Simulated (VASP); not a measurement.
# ZrHgSb3S3 (Cmmm) in VASP: single point with PBE

Aim: the single point of ZrHgSb3S3 with PBE.

Everything below comes from runs of VASP 6.6.1. Logs are shortened: lines on timing, memory, paths and dates and some standing lists are left out, and cuts for length are marked.

## (1) The cell of the first run

It takes space group Cmmm (No. 65, orthorhombic). Conventional cell: a = 5.936 Å, b = 11.747 Å, c = 5.576 Å, α = 90.00°, β = 90.00°, γ = 90.00°. Within 3.7 Å of Zr (site symmetry mmm) lie 4 Sb at 2.79 to 2.97 Å and 2 Hg at 2.97 Å. Hg (site symmetry mmm) has 2 S at 2.79 Å and 2 Sb at 2.90 Å and 2 Zr at 2.97 Å within 3.7 Å. Within 3.8 Å of Sb (site symmetry m2m) lie 1 Hg at 2.90 Å and 2 Sb at 2.97 Å and 1 Zr at 2.97 Å and 4 S at 3.16 Å. Within 3.7 Å of Sb (site symmetry mmm) lie 2 Zr at 2.79 Å and 6 S at 2.97 to 3.29 Å. S (site symmetry mmm) has 2 Hg at 2.79 Å and 2 Sb at 2.97 Å and 4 S at 3.29 Å within 3.7 Å. Within 3.9 Å of S (site symmetry 2/m) lie 4 S at 2.97 to 3.29 Å and 6 Sb at 3.16 to 3.29 Å.

The cell was generated, and may not be a known phase.

## (2) Single point, PBE

Contents of INCAR:

```
ALGO = Normal
EDIFF = 1E-6
ENCUT = 500
GGA = PE
GGA_COMPAT = False
ISIF = 2
ISMEAR = 0
LASPH = True
LCHARG = False
LREAL = False
LWAVE = False
NBANDS = 38
NELM = 120
PREC = Accurate
SIGMA = 0.2
```

Contents of KPOINTS:

```
k-points
0
Gamma
  3 3 3
```

Contents of POSCAR:

```
ZrHgSb3S3
1.0
    2.9679139077     -5.8733993026      0.0000000000
    2.9679139077      5.8733993026      0.0000000000
    0.0000000000      0.0000000000      5.5762970277
Zr Hg Sb S
1 1 3 3
Direct
    0.0000000000      0.0000000000      0.5000000000
    0.5000000000      0.5000000000      0.5000000000
    0.2529672043      0.7470327957      0.5000000000
    0.7470327957      0.2529672043      0.5000000000
    0.0000000000      0.0000000000      0.0000000000
    0.5000000000      0.5000000000      0.0000000000
    0.0000000000      0.5000000000      0.0000000000
    0.5000000000      0.0000000000      0.0000000000
```

Potentials or basis: VASP PAW PBE potentials, release 64 (Zr_sv, Hg, Sb, S).

Command:

```bash
cat potpaw_PBE.64/Zr_sv/POTCAR potpaw_PBE.64/Hg/POTCAR potpaw_PBE.64/Sb/POTCAR potpaw_PBE.64/S/POTCAR > POTCAR
mpirun -np 1 vasp_std > vasp.out
```

OUTCAR:

```text
EDIFF = 1E-6
   ENCUT = 500
   GGA = PE
   ISIF = 2
   ISMEAR = 0
   LASPH = True
   LREAL = False
   NELM = 120
   PREC = Accurate

 ion  position               nearest neighbor table
   1  0.000  0.000  0.500-   5 2.79   5 2.79   2 2.97   2 2.97   4 2.97   3 2.97
   2  0.500  0.500  0.500-   6 2.79   6 2.79   3 2.90   4 2.90   1 2.97   1 2.97
   3  0.253  0.747  0.500-   2 2.90   4 2.97   4 2.97   1 2.97   8 3.16   7 3.16   8 3.16   7 3.16

   4  0.747  0.253  0.500-   2 2.90   3 2.97   3 2.97   1 2.97   8 3.16   7 3.16   8 3.16   7 3.16

   5  0.000  0.000  0.000-   1 2.79   1 2.79   6 2.97   6 2.97
   6  0.500  0.500  0.000-   2 2.79   2 2.79   5 2.97   5 2.97
   7  0.000  0.500  0.000-   3 3.16   4 3.16   3 3.16   4 3.16
   8  0.500  0.000  0.000-   3 3.16   4 3.16   3 3.16   4 3.16

  LATTYP: Found a base centered orthorhombic cell.
 ALAT       =     5.9358278154
 B/A-ratio  =     1.9789655244
 C/A-ratio  =     0.9394303880

  Lattice vectors:

 A1 = (   2.9679139077,  -5.8733993026,   0.0000000000)
 A2 = (   2.9679139077,   5.8733993026,   0.0000000000)
 A3 = (   0.0000000000,   0.0000000000,   5.5762970277)

Analysis of symmetry for initial positions (statically):
=====================================================================
 Subroutine PRICEL returns:
 Original cell was already a primitive cell.

 Routine SETGRP: Setting up the symmetry group for a
 base centered orthorhombic supercell.

 Subroutine GETGRP returns: Found  8 space group operations
 (whereof  8 operations were pure point group operations)
 out of a pool of  8 trial point group operations.

The static configuration has the point symmetry D_2h.

Analysis of symmetry for dynamics (positions and initial velocities):
=====================================================================
 Subroutine PRICEL returns:
 Original cell was already a primitive cell.

 Routine SETGRP: Setting up the symmetry group for a
 base centered orthorhombic supercell.

 Subroutine GETGRP returns: Found  8 space group operations
 (whereof  8 operations were pure point group operations)
 out of a pool of  8 trial point group operations.

The dynamic configuration has the point symmetry D_2h.

 Subroutine INISYM returns: Found  8 space group operations
 (whereof  8 operations are pure point group operations),
 and found     1 'primitive' translations

----------------------------------------------------------------------------------------

                                     Primitive cell

  volume of cell :     194.4092

  direct lattice vectors                    reciprocal lattice vectors
     2.967913908 -5.873399303  0.000000000     0.168468499 -0.085129577  0.000000000
     2.967913908  5.873399303  0.000000000     0.168468499  0.085129577  0.000000000
     0.000000000  0.000000000  5.576297028     0.000000000  0.000000000  0.179330476

  length of vectors
     6.580678714  6.580678714  5.576297028     0.188755609  0.188755609  0.179330476

  position of ions in fractional coordinates (direct lattice)
     0.000000000  0.000000000  0.500000000
     0.500000000  0.500000000  0.500000000
     0.252967204  0.747032796  0.500000000
     0.747032796  0.252967204  0.500000000
     0.000000000  0.000000000  0.000000000
     0.500000000  0.500000000  0.000000000
     0.000000000  0.500000000  0.000000000
     0.500000000  0.000000000  0.000000000

  ion indices of the primitive-cell ions
   primitive index   ion index
                 1           1
                 2           2
                 3           3
                 4           4
                 5           5
                 6           6
                 7           7
                 8           8

----------------------------------------------------------------------------------------

 KPOINTS: k-points

Automatic generation of k-mesh.
 Grid dimensions read from file:
 generate k-points for:    3    3    3

 Generating k-lattice:

  Cartesian coordinates                     Fractional coordinates (reciprocal lattice)
     0.056156166 -0.028376526  0.000000000     0.333333333  0.000000000  0.000000000
     0.056156166  0.028376526  0.000000000     0.000000000  0.333333333  0.000000000
     0.000000000  0.000000000  0.059776825     0.000000000  0.000000000  0.333333333

  Length of vectors
     0.062918536  0.062918536  0.059776825

  Shift w.r.t. Gamma in fractional coordinates (k-lattice)
     0.000000000  0.000000000  0.000000000

 Subroutine IBZKPT returns following result:
 ===========================================

 Found      8 irreducible k-points:

 Following reciprocal coordinates:
            Coordinates               Weight
  0.000000  0.000000  0.000000      1.000000
  0.333333 -0.000000  0.000000      4.000000
  0.333333  0.333333  0.000000      2.000000
 -0.333333  0.333333  0.000000      2.000000
  0.000000  0.000000  0.333333      2.000000
  0.333333 -0.000000  0.333333      8.000000
  0.333333  0.333333  0.333333      4.000000
 -0.333333  0.333333  0.333333      4.000000
   k-points           NKPTS =      8   k-points in BZ     NKDIM =      8   number of bands    NBANDS=     38
   number of dos      NEDOS =    301   number of ions     NIONS =      8
   total plane-waves  NPLWV =  96768
   dimension x,y,z NGX =    48 NGY =   48 NGZ =   42
   dimension x,y,z NGXF=    96 NGYF=   96 NGZF=   84
   ions per type =               1   1   3   3
   NGX,Y,Z   is equivalent  to a cutoff of  12.13, 12.13, 12.52 a.u.
   NGXF,Y,Z  is equivalent  to a cutoff of  24.25, 24.25, 25.04 a.u.
 SYSTEM =  unknown system
   PREC   = accura    normal or accurate (medium, high low for compatibility)
   ISTART =      0    job   : 0-new  1-cont  2-samecut
   ICHARG =      2    charge: 1-file 2-atom 10-const
   ISPIN  =      1    spin polarized calculation?
   LNONCOLLINEAR =      F non collinear calculations
   LSORBIT =      F    spin-orbit coupling
   LASPH  =      T    aspherical Exc in radial PAW
   ENCUT  =  500.0 eV  36.75 Ry    6.06 a.u.  12.00 12.00 10.17*2*pi/ulx,y,z
   NELM   =    120;   NELMIN=  2; NELMDL= -5     # of ELM steps
   EDIFF  = 0.1E-05   stopping-criterion for ELM
   LREAL  =      F    real-space projection
   EDIFFG = 0.1E-04   stopping-criterion for IOM
   NSW    =      0    number of steps for IOM
   IBRION =     -1    ionic relax: 0-MD 1-quasi-New 2-CG
   NFREE  =      0    steps in history (QN), initial steepest desc. (CG)
   ISIF   =      2    stress and relaxation
   ISYM   =      2    0-nonsym 1-usesym 2-fastsym
   POTIM  = 0.5000    time-step for ionic-motion
   TEBEG  =    0.0;   TEEND  =   0.0 temperature during run
   PSTRESS=    0.0 pullay stress
   NELECT =      57.0000    total number of electrons
   NUPDOWN=      -1.0000    fix difference up-down
   EMIN   =  10.00;   EMAX   =-10.00  energy-range for DOS
   EFERMI =   0.00;   METHOD = LEGACY
   ISMEAR =     0;   SIGMA  =   0.20  broadening in eV -4-tet -1-fermi 0-gaus
   EFERMI_NEDOS =   21; number of points for ismear=-14 and -15
   IALGO  =     38    algorithm
   IMIX   =      4    mixing-type and parameters
     AMIX     =   0.40;   BMIX     =  1.00
     AMIX_MAG =   1.60;   BMIX_MAG =  1.00
  volume/ion in A,a.u.               =      24.30       163.99
  Fermi-wavevector in a.u.,A,eV,Ry     =   1.087579  2.055227 16.093358  1.182828
  Thomas-Fermi vector in A             =   2.223742
   LORBIT       =      0    0 simple, 1 ext, 2 COOP (PROOUT), +10 PAW based schemes
   GGA     = PE    functional components
   LHFCALC =     F    Hartree Fock is set to
   AEXX    =    0.0000 exact exchange contribution
   IVDW    =     0    specifies the selected vdW correction
   LEPSILON=     F    determine dielectric tensor
   LRPA    =     F    only Hartree local field effects (RPA)
 non-spin polarized calculation
 Gauss-broadening in eV      SIGMA  =   0.20
  energy-cutoff  :      500.00
  volume of cell :      194.41
 maximum number of plane-waves:      4951
   NGX = 23   NGY = 23   NGZ = 21

 number of electron      57.0000008 magnetization

 Free energy of the ion-electron system (eV)
  ---------------------------------------------------
  ext. energy  EPLUGINS =         0.00000000
  ---------------------------------------------------
  free energy    TOTEN  =       -29.94246379 eV

  energy without entropy =      -29.79796397  energy(sigma->0) =      -29.87021388

 E-fermi :   6.1050     XC(G=0): -10.0861

 val. band max:        6.0816751040   @ k =   0.3333   0.3333   0.3333
 cond. band min:       6.1341560601   @ k =   0.0000   0.0000   0.0000
 fundamental gap:      0.0524809561
 Fermi energy:         6.1050198717

 k-point     1 :       0.0000    0.0000    0.0000
  band No.  band energies     occupation
      1     -43.4658      2.00000
      2     -21.5798      2.00000
      3     -21.5009      2.00000
      4     -21.4827      2.00000
      5      -7.2934      2.00000
      6      -5.9927      2.00000
[... 30 lines left out ...]
     37       9.3681      0.00000
     38       9.5709      0.00000

 k-point     2 :       0.3333   -0.0000    0.0000
  band No.  band energies     occupation
      1     -43.4657      2.00000
      2     -21.5860      2.00000
      3     -21.5013      2.00000
      4     -21.4828      2.00000
      5      -6.9027      2.00000
      6      -6.0336      2.00000
[... 30 lines left out ...]
     37       8.9235      0.00000
     38       9.1759      0.00000

 k-point     3 :       0.3333    0.3333    0.0000
  band No.  band energies     occupation
      1     -43.4657      2.00000
      2     -21.5860      2.00000
      3     -21.5015      2.00000
      4     -21.4828      2.00000
      5      -6.5562      2.00000
      6      -6.4239      2.00000
[... 30 lines left out ...]
     37       8.9695      0.00000
[... 125 lines left out ...]
 k-point     7 :       0.3333    0.3333    0.3333
  band No.  band energies     occupation
      1     -43.4660      2.00000
      2     -21.5855      2.00000
      3     -21.5010      2.00000
      4     -21.4798      2.00000
      5      -6.3407      2.00000
      6      -6.2749      2.00000
[... 30 lines left out ...]
     37       8.7579      0.00000
     38       9.1645      0.00000

 k-point     8 :      -0.3333    0.3333    0.3333
  band No.  band energies     occupation
      1     -43.4662      2.00000
      2     -21.5794      2.00000
      3     -21.5009      2.00000
      4     -21.4796      2.00000
      5      -6.8152      2.00000
      6      -6.1261      2.00000
[... 30 lines left out ...]
     37       9.1364      0.00000
     38       9.8908      0.00000

------------------------ aborting loop because EDIFF is reached ----------------------------------------

  FORCE on cell =-STRESS in cart. coord.  units (eV):
  Direction    XX          YY          ZZ          XY          YZ          ZX
  --------------------------------------------------------------------------------------
  -------------------------------------------------------------------------------------
  Total        0.0952667      0.2522493      0.5184186      0.0000000      0.0000000      0.0000000
  in kB        0.7851182      2.0788536      4.2724251      0.0000000      0.0000000      0.0000000
  external PRESSURE =       2.3787990 kB  Pullay stress =       0.0000000 kB

 VOLUME and BASIS-vectors are now :
 -----------------------------------------------------------------------------
  energy-cutoff  :      500.00
  volume of cell :      194.41
      direct lattice vectors                 reciprocal lattice vectors
     2.967913908 -5.873399303  0.000000000     0.168468499 -0.085129577  0.000000000
     2.967913908  5.873399303  0.000000000     0.168468499  0.085129577  0.000000000
     0.000000000  0.000000000  5.576297028     0.000000000  0.000000000  0.179330476

 POSITION                                       TOTAL-FORCE (eV/Angst)
 -----------------------------------------------------------------------------------
      0.00000      0.00000      2.78815         0.000000     -0.000000      0.000000
      2.96791      0.00000      2.78815         0.000000     -0.000000      0.000000
      2.96791      2.90184      2.78815         0.000000     -0.020429      0.000000
      2.96791     -2.90184      2.78815         0.000000      0.020429      0.000000
      0.00000      0.00000      0.00000         0.000000     -0.000000      0.000000
      2.96791      0.00000      0.00000        -0.000000     -0.000000      0.000000
      1.48396      2.93670      0.00000         0.000000     -0.000000      0.000000
      1.48396     -2.93670      0.00000         0.000000     -0.000000      0.000000
 -----------------------------------------------------------------------------------
    total drift:                                0.000000     -0.000000      0.000000

  FREE ENERGIE OF THE ION-ELECTRON SYSTEM (eV)
  ---------------------------------------------------
  free  energy   TOTEN  =       -29.9424637880 eV

  energy  without entropy=      -29.7979639657  energy(sigma->0) =      -29.87021388
```

Wall time 2.1 min (1 thread of Intel Xeon (Emerald Rapids), shared host); peak memory 0.33 GiB.

Results:

```
Free energy            : -29.9425 eV
Pressure               : 0.2 GPa
Largest force          : 0.020 eV/Å
Band gap on the k mesh : zero (an odd number of electrons rules out a gap without spin polarisation)
```

Forces in eV/Å, atoms in the order of the input:
```
Zr   0.000  0.000  0.000
Hg   0.000  0.000  0.000
Sb   0.000 -0.020  0.000
Sb   0.000  0.020  0.000
Sb   0.000  0.000  0.000
S    0.000  0.000  0.000
S    0.000  0.000  0.000
S    0.000  0.000  0.000
```

Stress tensor (GPa, compression positive):
```
0.08 0.00 0.00
0.00 0.21 0.00
0.00 0.00 0.43
```

Caveat: the k points lie up to 0.40 Å⁻¹ apart, too coarse for converged energies and pressures of a metal; spin-orbit coupling is left out, which moves the levels of the heavy elements; an odd number of electrons without spin polarisation forces a metal; a magnetic or distorted state may lie lower.

The gap in the log of VASP goes by the Fermi energy; the results here count the filled bands.